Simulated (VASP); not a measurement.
Crystal: Al2Si.

```
Al Si
1.0
     2.71463   -2.73849    0.00000
     2.71463    2.73849    0.00000
     0.00000    0.00000    3.71871
Al Si
2 1
Direct
  0.50000 0.00000 0.00000
  0.00000 0.50000 0.00000
  0.00000 0.00000 0.50000
```

The cell was generated, and may not be a known phase.

```yaml
Program: VASP 6.6.1
Task: relaxation of cell and atoms
Functional: PBE
Potentials_or_basis: VASP PAW PBE potentials, release 64 (Al, Si)
Cutoff: 500 eV
k_mesh: 4 × 4 × 6
Occupations: gaussian, width 0.1 eV
Spin: no spin polarisation
```

At the start: pressure -0.4 GPa; volume 18.43 Å³/atom.

Task: How do energy, volume and symmetry change on relaxing?

Result: Over 4 steps the energy falls by 3.4 meV/atom and the volume is 18.35 Å³/atom (-0.5 %); space group P4/mmm (No. 123, to 0.1 Å) before and after.

Step by step:
```tsv
step	energy change (eV)	largest force (eV/Å)	pressure (GPa)	volume (Å³)
1	0.0000	0.0000	-0.45	55.29
2	-0.0099	0.0000	0.17	54.87
3	-0.0100	0.0000	0.22	54.84
4	-0.0101	0.0000	-0.05	55.04
```

Final structure:
```
CELL_PARAMETERS angstrom
2.73783 -2.74899 0.00000
2.73783 2.74899 0.00000
0.00000 0.00000 3.65629
ATOMIC_POSITIONS crystal
Al 0.50000 0.00000 0.00000
Al 0.00000 0.50000 0.00000
Si 0.00000 0.00000 0.50000
```

Caveat: the k points lie up to 0.40 Å⁻¹ apart in the final cell, too coarse for converged energies and pressures of a metal.

Cost: the PBE cell relaxation behind this (3 atoms in its input) took 61 s of wall time on one MPI rank of Intel Xeon 8481C. Launch command: `mpirun -np 1 vasp_std > vasp.out`. The host was shared, so the time is rough.
